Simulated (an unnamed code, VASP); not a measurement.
TiTe2 in VASP and in the unnamed code

The input INCAR:

```
SYSTEM = TiTe2
  PREC = Accurate
  ENCUT = 520
  EDIFF = 1E-7
  ISMEAR = 0
  SIGMA = 0.15
  LREAL = .FALSE.
  LASPH = .TRUE.
  NELM = 80
  ALGO = Normal
  ISIF = 2
  LWAVE = .FALSE.
  LCHARG = .TRUE.
  GGA = PE
  LELF = .TRUE.
  LVHAR = .TRUE.
  NBANDS = 19
```

File KPOINTS:

```
regular mesh
0
G
  12 12 8
  0 0 0
```

The input POSCAR:

```
TiTe2
1.0
    3.8714259098      0.0000000000      0.0000000000
   -1.9357129549      3.3527531868      0.0000000000
    0.0000000000      0.0000000000      6.4980000000
Ti Te
1 2
Direct
    0.0000000000      0.0000000000      0.0000000000
    0.6666666667      0.3333333333      0.2628000000
    0.3333333333      0.6666666667      0.7372000000
```

Input for the unnamed code:

```yaml
crystal:
  lattice:
    - [3.8714259098, 0.0, 0.0]
    - [-1.9357129549, 3.3527531868, 0.0]
    - [0.0, 0.0, 6.498]
  atoms:
    - { symbol: Ti, position: [0.0, 0.0, 0.0] }
    - { symbol: Te, position: [0.6666666667, 0.3333333333, 0.2628] }
    - { symbol: Te, position: [0.3333333333, 0.6666666667, 0.7372] }
basis:
  ecutwfc: 420
kpoints:
  mp_grid: { grid: [12, 12, 8] }
hamiltonian:
  xc: pbe
scf:
  occupations: { method: gaussian, width: 0.15 }
output:
  forces: true
  stress: true
  eigenvalues: true
```

Change from the starting cell: strain +0.025 along x and y, +0.000 along z, atoms carried along.

Alike in both runs: task single point; functional PBE; k mesh 12 × 12 × 8; occupations gaussian, width 0.15 eV; no spin polarisation.

```csv
,VASP,unnamed code
version,VASP 6.6.1,unnamed code
potentials or method,"VASP PAW PBE potentials, release 64 (Ti_sv, Te)","scalar-relativistic, plane waves, PAW"
plane-wave cutoff (eV),520,420
valence electrons in the cell,24,44
```

The unnamed code gave:

| Quantity | Value |
| --- | --- |
| gap on the k mesh at the Fermi level (eV) | none |
| pressure (GPa) | -1.9 |
| traceless stress, the component that is largest in VASP (GPa) | 1.09 |
| rms of the force components (eV/Å) | 0.131 |

Q: What did VASP give for the same quantities?

A: gap on the k mesh at the Fermi level (eV): none; pressure (GPa): -1.9; traceless stress, the component that is largest in VASP (GPa): 1.09; rms of the force components (eV/Å): 0.126.

Atom by atom the forces differ by 0.005 eV/Å (rms over components). A gap of «none» marks a metal or a gap that the smearing closes. VASP's potentials hold 24 valence electrons a cell and the unnamed code's 44, so a difference there can come from the potentials and not from the codes.

Neither program's run includes spin-orbit coupling.

Cost of the runs:

- unnamed code: 13 s of wall time on 1 thread of an Arm Neoverse V2, started by `dft run input.yaml --threads 1 --pin off --max-ram 2560MiB --backend cpu --events-out ev --progress --plain --runs-dir out`.

Each time is that of a single run on a host shared with other jobs, which can slow it. A time includes anything else that the run computed. The unnamed code was a development build. These times show the scale of the cost.
